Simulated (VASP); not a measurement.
Set up this calculation in VASP 6.6.1, as the native input.

```yaml
Task: single point
Functional: PBEsol
Potentials_or_basis: VASP PAW PBE potentials, release 64 (C)
Cutoff: 520 eV
k_mesh: 12 × 12 × 12
Occupations: gaussian, width 0.02 eV
Spin: no spin polarisation
Dipole_correction: no
Further_INCAR_settings: ALGO = Normal; EDIFF = 1e-07; NBANDS = 31
```

The structure of C lies in POSCAR:

```
C
1.0
    1.2534254631      0.7236655285     10.3166055267
   -1.2534254631      0.7236655285     10.3166055267
    0.0000000000     -1.4473310571     10.3166055267
C
10
Direct
    0.0248213836      0.0248213836      0.0248213836
    0.9751786164      0.9751786164      0.9751786164
    0.1086887033      0.1086887033      0.1086887033
    0.8913112967      0.8913112967      0.8913112967
    0.1583654062      0.1583654062      0.1583654062
    0.8416345938      0.8416345938      0.8416345938
    0.3748635506      0.3748635506      0.3748635506
    0.6251364494      0.6251364494      0.6251364494
    0.4253185270      0.4253185270      0.4253185270
    0.5746814730      0.5746814730      0.5746814730
```

These files were run (other wordings do the same):

INCAR

```
PREC = Accurate
ENCUT = 520
EDIFF = 1E-7
ISMEAR = 0
SIGMA = 0.02
LREAL = False
LASPH = True
NELM = 60
ALGO = Normal
ISIF = 2
LWAVE = False
LCHARG = False
GGA = PS
NBANDS = 31
```

KPOINTS

```
regular mesh
0
Gamma
  12 12 12
```

Potentials or basis: VASP PAW PBE potentials, release 64 (C).

Command:

```bash
$ cat potpaw_PBE.64/C/POTCAR > POTCAR
$ mpirun -np 1 vasp_std > vasp.out
```

Results of the run:

```
Pressure               : 1.1 GPa
Largest force          : 0.005 eV/Å
Band gap on the k mesh : 4.38 eV (least direct gap 5.32 eV)
```

Caveat: the PAW data sets were made with another functional, which shifts forces and pressure a little.

Run time: 73 min on 1 thread of Intel(R) Xeon(R) Platinum 8259CL CPU @ 2.50GHz (Skylake/Cascade Lake), on a shared host, peak memory 0.96 GiB.
